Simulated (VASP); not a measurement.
Set up this calculation in VASP 6.6.1, as the native input.

```
Task                    : single point
Functional              : PBEsol
Potentials or basis     : VASP PAW PBE potentials, release 64 (Ba_sv, Ti_sv, O)
Cutoff                  : 520 eV
k mesh                  : 5 × 5 × 5
Occupations             : methfessel-paxton, width 0.02 eV
Spin                    : no spin polarisation
Dipole correction       : no
k mesh for the DOS      : 8 × 8 × 8
Occupations for the DOS : tetrahedron
Further INCAR settings  : ALGO = Normal; EDIFF = 1e-06
```

BaTiO3:

```xyz
5
Lattice="4.0060 0.0000 0.0000 0.0000 4.0060 0.0000 0.0000 0.0000 4.0060" Properties=species:S:1:pos:R:3 pbc="T T T"
Ba    2.0030    2.0030    2.0030
Ti    0.0000    0.0000    0.0000
O     2.0030    0.0000    0.0000
O     0.0000    0.0000    2.0030
O     0.0000    2.0030    0.0000
```

The input as run:

POSCAR

```
BaTiO3
1.0
    4.0060000000      0.0000000000      0.0000000000
    0.0000000000      4.0060000000      0.0000000000
    0.0000000000      0.0000000000      4.0060000000
Ba Ti O
1 1 3
Direct
    0.5000000000      0.5000000000      0.5000000000
    0.0000000000      0.0000000000      0.0000000000
    0.5000000000      0.0000000000      0.0000000000
    0.0000000000      0.0000000000      0.5000000000
    0.0000000000      0.5000000000      0.0000000000
```

INCAR.step1

```
SYSTEM = BaTiO3
PREC = Accurate ; ENCUT = 520
EDIFF = 1E-6 ; ISMEAR = 1
SIGMA = 0.02 ; LREAL = .False.
LASPH = .True. ; NELM = 120
ALGO = Normal ; ISIF = 2
LWAVE = .False. ; LCHARG = .True.
LMAXMIX = 4 ; GGA = PS
NBANDS = 28 ; GGA_COMPAT = .False.
NEDOS = 2001 ; LORBIT = 11
```

KPOINTS.step1

```
regular mesh
0
Gamma
  5 5 5
  0 0 0
```

INCAR.step2

```
SYSTEM = BaTiO3
PREC = Accurate ; ENCUT = 520
EDIFF = 1E-6 ; ISMEAR = -5
SIGMA = 0.02 ; LREAL = .False.
LASPH = .True. ; NELM = 120
ALGO = Normal ; ISIF = 2
LWAVE = .False. ; LCHARG = .False.
LMAXMIX = 4 ; GGA = PS
LORBIT = 10 ; NEDOS = 2001
ICHARG = 11 ; GGA_COMPAT = .False.
```

KPOINTS.step2

```
regular mesh
0
Gamma
  8 8 8
  0 0 0
```

Potentials or basis: VASP PAW PBE potentials, release 64 (Ba_sv, Ti_sv, O).

Command:

```sh
$ cat potpaw_PBE.64/Ba_sv/POTCAR potpaw_PBE.64/Ti_sv/POTCAR potpaw_PBE.64/O/POTCAR > POTCAR
$ cp INCAR.step1 INCAR
$ cp KPOINTS.step1 KPOINTS
$ mpirun -np 1 vasp_std > vasp.out
$ cp INCAR.step2 INCAR
$ cp KPOINTS.step2 KPOINTS
$ mpirun -np 1 vasp_std > vasp.out
```

Results of the run:

```
Valence electrons inside the program's atomic spheres : Ba 7.97; Ti 10.19; O 5.00
```

Run time: 24 s on 1 thread of Intel(R) Xeon(R) 6975P-C (Granite Rapids), with other jobs on the host, peak memory 0.19 GiB.
